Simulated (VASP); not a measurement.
# Rb (P6_3/mmc) in VASP: notebook

Runs on Rb. Level: RPBE. Tasks: single point.

Everything below comes from runs of VASP 6.6.1. Logs are shortened: lines on timing, memory, paths and dates and some standing lists are left out, and cuts for length are marked.

**1. The cell of the first run**

It takes space group P6_3/mmc (No. 194, hexagonal). Conventional cell: a = 4.989 Å, b = 4.989 Å, c = 16.466 Å, α = 90.00°, β = 90.00°, γ = 120.00°.

This isn't the form of Rb at room conditions, which is bcc.

**2. Single point, RPBE (88.74 Å³/atom)**

Input file INCAR:

```
ALGO = Normal
EDIFF = 1E-7
ENCUT = 520
GGA = RP
ISIF = 2
ISMEAR = -1
LASPH = True
LCHARG = True
LELF = True
LREAL = False
LVHAR = True
LWAVE = False
NBANDS = 26
NELM = 100
PREC = Accurate
SIGMA = 0.1
```

Input file KPOINTS:

```
k-points
0
Gamma
  8 8 2
```

Input file POSCAR:

```
Rb
1.0
    4.9892196294      0.0000000000      0.0000000000
   -2.4946098147      4.3207909442      0.0000000000
    0.0000000000      0.0000000000     16.4657924198
Rb
4
Direct
    0.0000000000      0.0000000000      0.0000000000
    0.0000000000      0.0000000000      0.5000000000
    0.3333333333      0.6666666667      0.2500000000
    0.6666666667      0.3333333333      0.7500000000
```

Potentials or basis: VASP PAW PBE potentials, release 64 (Rb_sv).

Run with:

```console
cat potpaw_PBE.64/Rb_sv/POTCAR > POTCAR
mpirun -np 1 vasp_std > vasp.out
```

OUTCAR:

```text
EDIFF = 1E-7
   ENCUT = 520
   GGA = RP
   ISIF = 2
   ISMEAR = -1
   LASPH = True
   LREAL = False
   NELM = 100
   PREC = Accurate

 ion  position               nearest neighbor table
   1  0.000  0.000  0.000-   3 5.02   4 5.02   4 5.02   3 5.02   4 5.02   3 5.02
   2  0.000  0.000  0.500-   3 5.02   4 5.02   4 5.02   3 5.02   4 5.02   3 5.02
   3  0.333  0.667  0.250-   1 5.02   2 5.02   1 5.02   2 5.02   1 5.02   2 5.02
   4  0.667  0.333  0.750-   1 5.02   2 5.02   1 5.02   2 5.02   1 5.02   2 5.02

  LATTYP: Found a hexagonal cell.
 ALAT       =     4.9892196294
 C/A-ratio  =     3.3002741196

  Lattice vectors:

 A1 = (   4.9892196294,   0.0000000000,   0.0000000000)
 A2 = (  -2.4946098147,   4.3207909442,   0.0000000000)
 A3 = (   0.0000000000,   0.0000000000,  16.4657924198)

Analysis of symmetry for initial positions (statically):
=====================================================================
 Subroutine PRICEL returns:
 Original cell was already a primitive cell.

 Routine SETGRP: Setting up the symmetry group for a
 hexagonal supercell.

 Subroutine GETGRP returns: Found 24 space group operations
 (whereof 12 operations were pure point group operations)
 out of a pool of 24 trial point group operations.

The static configuration has the point symmetry D_3d.
 The point group associated with its full space group is D_6h.

Analysis of symmetry for dynamics (positions and initial velocities):
=====================================================================
 Subroutine PRICEL returns:
 Original cell was already a primitive cell.

 Routine SETGRP: Setting up the symmetry group for a
 hexagonal supercell.

 Subroutine GETGRP returns: Found 24 space group operations
 (whereof 12 operations were pure point group operations)
 out of a pool of 24 trial point group operations.

The dynamic configuration has the point symmetry D_3d.
 The point group associated with its full space group is D_6h.

 Subroutine INISYM returns: Found 24 space group operations
 (whereof 12 operations are pure point group operations),
 and found     1 'primitive' translations

----------------------------------------------------------------------------------------

                                     Primitive cell

  volume of cell :     354.9593

  direct lattice vectors                    reciprocal lattice vectors
     4.989219629  0.000000000  0.000000000     0.200432147  0.115719554  0.000000000
    -2.494609815  4.320790944  0.000000000     0.000000000  0.231439108  0.000000000
     0.000000000  0.000000000 16.465792420     0.000000000  0.000000000  0.060731969

  length of vectors
     4.989219629  4.989219629 16.465792420     0.231439108  0.231439108  0.060731969

  position of ions in fractional coordinates (direct lattice)
     0.000000000  0.000000000  0.000000000
     0.000000000  0.000000000  0.500000000
     0.333333333  0.666666667  0.250000000
     0.666666667  0.333333333  0.750000000

  ion indices of the primitive-cell ions
   primitive index   ion index
                 1           1
                 2           2
                 3           3
                 4           4

----------------------------------------------------------------------------------------

 KPOINTS: k-points

Automatic generation of k-mesh.
 Grid dimensions read from file:
 generate k-points for:    8    8    2

 Generating k-lattice:

  Cartesian coordinates                     Fractional coordinates (reciprocal lattice)
     0.025054018  0.014464944  0.000000000     0.125000000  0.000000000  0.000000000
     0.000000000  0.028929888  0.000000000     0.000000000  0.125000000  0.000000000
     0.000000000  0.000000000  0.030365985     0.000000000  0.000000000  0.500000000

  Length of vectors
     0.028929888  0.028929888  0.030365985

  Shift w.r.t. Gamma in fractional coordinates (k-lattice)
     0.000000000  0.000000000  0.000000000

 Subroutine IBZKPT returns following result:
 ===========================================

 Found     20 irreducible k-points:

 Following reciprocal coordinates:
            Coordinates               Weight
  0.000000  0.000000  0.000000      1.000000
  0.125000  0.000000  0.000000      6.000000
  0.250000  0.000000  0.000000      6.000000
  0.375000  0.000000  0.000000      6.000000
  0.500000  0.000000  0.000000      3.000000
  0.125000  0.125000  0.000000      6.000000
[... 12 lines left out ...]
  0.250000  0.250000  0.500000      6.000000
  0.375000  0.250000  0.500000      6.000000
   k-points           NKPTS =     20   k-points in BZ     NKDIM =     20   number of bands    NBANDS=     26
   number of dos      NEDOS =    301   number of ions     NIONS =      4
   total plane-waves  NPLWV = 201600
   dimension x,y,z NGX =    40 NGY =   40 NGZ =  126
   dimension x,y,z NGXF=    80 NGYF=   80 NGZF=  252
   ions per type =               4
   NGX,Y,Z   is equivalent  to a cutoff of  13.33, 13.33, 12.72 a.u.
   NGXF,Y,Z  is equivalent  to a cutoff of  26.66, 26.66, 25.44 a.u.
 SYSTEM =  unknown system
   PREC   = accura    normal or accurate (medium, high low for compatibility)
   ISTART =      0    job   : 0-new  1-cont  2-samecut
   ICHARG =      2    charge: 1-file 2-atom 10-const
   ISPIN  =      1    spin polarized calculation?
   LNONCOLLINEAR =      F non collinear calculations
   LSORBIT =      F    spin-orbit coupling
   LASPH  =      T    aspherical Exc in radial PAW
   ENCUT  =  520.0 eV  38.22 Ry    6.18 a.u.   9.28  9.28 30.62*2*pi/ulx,y,z
   NELM   =    100;   NELMIN=  2; NELMDL= -5     # of ELM steps
   EDIFF  = 0.1E-06   stopping-criterion for ELM
   LREAL  =      F    real-space projection
   EDIFFG = 0.1E-05   stopping-criterion for IOM
   NSW    =      0    number of steps for IOM
   IBRION =     -1    ionic relax: 0-MD 1-quasi-New 2-CG
   NFREE  =      0    steps in history (QN), initial steepest desc. (CG)
   ISIF   =      2    stress and relaxation
   ISYM   =      2    0-nonsym 1-usesym 2-fastsym
   POTIM  = 0.5000    time-step for ionic-motion
   TEBEG  =    0.0;   TEEND  =   0.0 temperature during run
   PSTRESS=    0.0 pullay stress
   NELECT =      36.0000    total number of electrons
   NUPDOWN=      -1.0000    fix difference up-down
   EMIN   =  10.00;   EMAX   =-10.00  energy-range for DOS
   EFERMI =   0.00;   METHOD = LEGACY
   ISMEAR =    -1;   SIGMA  =   0.10  broadening in eV -4-tet -1-fermi 0-gaus
   EFERMI_NEDOS =   21; number of points for ismear=-14 and -15
   IALGO  =     38    algorithm
   IMIX   =      4    mixing-type and parameters
     AMIX     =   0.40;   BMIX     =  1.00
     AMIX_MAG =   1.60;   BMIX_MAG =  1.00
  volume/ion in A,a.u.               =      88.74       598.85
  Fermi-wavevector in a.u.,A,eV,Ry     =   0.763454  1.442719  7.930317  0.582862
  Thomas-Fermi vector in A             =   1.863139
   LORBIT       =      0    0 simple, 1 ext, 2 COOP (PROOUT), +10 PAW based schemes
   GGA     = RP    functional components
   LHFCALC =     F    Hartree Fock is set to
   AEXX    =    0.0000 exact exchange contribution
   IVDW    =     0    specifies the selected vdW correction
   LEPSILON=     F    determine dielectric tensor
   LRPA    =     F    only Hartree local field effects (RPA)
 non-spin polarized calculation
  energy-cutoff  :      520.00
  volume of cell :      354.96
 maximum number of plane-waves:      9601
 NGX is ok and might be reduce to    40

 number of electron      36.0000000 magnetization

 Free energy of the ion-electron system (eV)
  ---------------------------------------------------
  ext. energy  EPLUGINS =         0.00000000
  ---------------------------------------------------
  free energy    TOTEN  =        -3.31056499 eV

  energy without entropy =       -3.19397496  energy(sigma->0) =       -3.25226998

 E-fermi :   0.1862     XC(G=0):  -5.3880

 val. band max:        0.1582088723   @ k =   0.3750   0.1250   0.5000
 cond. band min:       0.3062170433   @ k =   0.5000   0.0000   0.0000
 fundamental gap:      0.1480081710
 Fermi energy:         0.1862199646

 k-point     1 :       0.0000    0.0000    0.0000
  band No.  band energies     occupation
      1     -28.7367      2.00000
      2     -28.7349      2.00000
      3     -28.7345      2.00000
      4     -28.7327      2.00000
      5     -12.8857      2.00000
      6     -12.8380      2.00000
[... 18 lines left out ...]
     25       3.6820      0.00000
     26       3.7830      0.00000

 k-point     2 :       0.1250    0.0000    0.0000
  band No.  band energies     occupation
      1     -28.7361      2.00000
      2     -28.7345      2.00000
      3     -28.7340      2.00000
      4     -28.7324      2.00000
      5     -12.8808      2.00000
      6     -12.8395      2.00000
[... 18 lines left out ...]
     25       3.3344      0.00000
     26       3.3472      0.00000

 k-point     3 :       0.2500    0.0000    0.0000
  band No.  band energies     occupation
      1     -28.7347      2.00000
      2     -28.7334      2.00000
      3     -28.7330      2.00000
      4     -28.7317      2.00000
      5     -12.8683      2.00000
      6     -12.8525      2.00000
[... 18 lines left out ...]
     25       2.6404      0.00000
     26       2.6797      0.00000

 k-point     4 :       0.3750    0.0000    0.0000
  band No.  band energies     occupation
      1     -28.7332      2.00000
      2     -28.7324      2.00000
      3     -28.7320      2.00000
      4     -28.7312      2.00000
      5     -12.8768      2.00000
      6     -12.8756      2.00000
[... 18 lines left out ...]
     25       2.3895      0.00000
     26       2.4110      0.00000
[... 380 lines left out ...]
      1     -28.7323      2.00000
      2     -28.7323      2.00000
      3     -28.7312      2.00000
      4     -28.7312      2.00000
      5     -12.8773      2.00000
      6     -12.8773      2.00000
[... 18 lines left out ...]
     25       2.1529      0.00000
     26       2.1529      0.00000

 k-point    19 :       0.2500    0.2500    0.5000
  band No.  band energies     occupation
      1     -28.7323      2.00000
      2     -28.7323      2.00000
      3     -28.7312      2.00000
      4     -28.7312      2.00000
      5     -12.8669      2.00000
      6     -12.8669      2.00000
[... 18 lines left out ...]
     25       2.2753      0.00000
     26       2.2753      0.00000

 k-point    20 :       0.3750    0.2500    0.5000
  band No.  band energies     occupation
      1     -28.7317      2.00000
      2     -28.7317      2.00000
      3     -28.7311      2.00000
      4     -28.7311      2.00000
      5     -12.8700      2.00000
      6     -12.8700      2.00000
[... 18 lines left out ...]
     25       1.8481      0.00000
     26       1.8481      0.00000

------------------------ aborting loop because EDIFF is reached ----------------------------------------

  FORCE on cell =-STRESS in cart. coord.  units (eV):
  Direction    XX          YY          ZZ          XY          YZ          ZX
  --------------------------------------------------------------------------------------
  -------------------------------------------------------------------------------------
  Total        0.9137857      0.9137857      0.7773163      0.0000000      0.0000000     -0.0000000
  in kB        4.1245486      4.1245486      3.5085674      0.0000000      0.0000000     -0.0000000
  external PRESSURE =       3.9192215 kB  Pullay stress =       0.0000000 kB

 VOLUME and BASIS-vectors are now :
 -----------------------------------------------------------------------------
  energy-cutoff  :      520.00
  volume of cell :      354.96
      direct lattice vectors                 reciprocal lattice vectors
     4.989219629  0.000000000  0.000000000     0.200432147  0.115719554  0.000000000
    -2.494609815  4.320790944  0.000000000     0.000000000  0.231439108  0.000000000
     0.000000000  0.000000000 16.465792420     0.000000000  0.000000000  0.060731969

 POSITION                                       TOTAL-FORCE (eV/Angst)
 -----------------------------------------------------------------------------------
      0.00000      0.00000      0.00000        -0.000000      0.000000      0.000000
      0.00000      0.00000      8.23290        -0.000000      0.000000      0.000000
     -0.00000      2.88053      4.11645        -0.000000     -0.000000     -0.000000
      2.49461      1.44026     12.34934         0.000000      0.000000     -0.000000
 -----------------------------------------------------------------------------------
    total drift:                                0.000000     -0.000000      0.000000

  FREE ENERGIE OF THE ION-ELECTRON SYSTEM (eV)
  ---------------------------------------------------
  free  energy   TOTEN  =        -3.3105649943 eV

  energy  without entropy=       -3.1939749571  energy(sigma->0) =       -3.25226998
```

Wall time 92 s (1 thread of Intel Xeon 6975P-C (Granite Rapids), shared host); peak memory 0.52 GiB.

Results:

| Item | Value |
| --- | --- |
| Free energy | -3.3106 eV |
| Pressure | 0.4 GPa |
| Band gap on the k mesh | zero (bands 18 and 19 overlap by 1.94 eV) |

Caveat: the PAW data sets were made with another functional, which shifts forces and pressure a little.

[end of part 1 of 2]

The gap in the log of VASP goes by the Fermi energy; the results here count the filled bands.